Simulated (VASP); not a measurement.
Set up this calculation in VASP 6.6.1, as the native input.

- Task: single point
- Functional: PBE
- Potentials or basis: VASP PAW PBE potentials, release 64 (Sn_d, Se)
- Cutoff: 500 eV
- k mesh: 12 × 12 × 4
- Occupations: gaussian, width 0.02 eV
- Spin: no spin polarisation
- Dipole correction: no
- Further INCAR settings: ALGO = Normal; EDIFF = 1e-06; NBANDS = 20

The structure of SnSe2 lies in POSCAR:

```
SnSe2
1.0
    4.0265392004     -0.0002047209      0.0000000000
   -2.0134383700      3.3200958608      0.0000000000
    0.0000000000      0.0000000000      6.8591845606
Sn Se
1 2
Direct
    0.0000000000      0.0000000000      0.0000000000
    0.6662756459      0.3325247703      0.7702045118
    0.3337243541      0.6674752297      0.2297954882
```

One way to write it, as run:

INCAR

```
ALGO = Normal
EDIFF = 1E-6
ENCUT = 500
GGA = PE
GGA_COMPAT = F
ISIF = 2
ISMEAR = 0
LASPH = T
LCHARG = F
LREAL = F
LWAVE = F
NBANDS = 20
NELM = 120
PREC = Accurate
SIGMA = 0.02
```

KPOINTS

```
k-points
0
Gamma
  12 12 4
```

Potentials or basis: VASP PAW PBE potentials, release 64 (Sn_d, Se).

Command:

```sh
$ cat potpaw_PBE.64/Sn_d/POTCAR potpaw_PBE.64/Se/POTCAR > POTCAR
$ mpirun -np 1 vasp_std > vasp.out
```

Results of the run:

```
Pressure               : -0.8 GPa
Largest force          : 0.012 eV/Å
Band gap on the k mesh : 0.56 eV (least direct gap 1.06 eV)
```

Caveat: semilocal functionals underestimate gaps, and a narrow one can read as zero; spin-orbit coupling is left out, which moves the levels of the heavy elements.

It took 8.7 min on 1 thread of Oxide Virtual Turin-like Processor (shared host), peak memory 0.53 GiB.
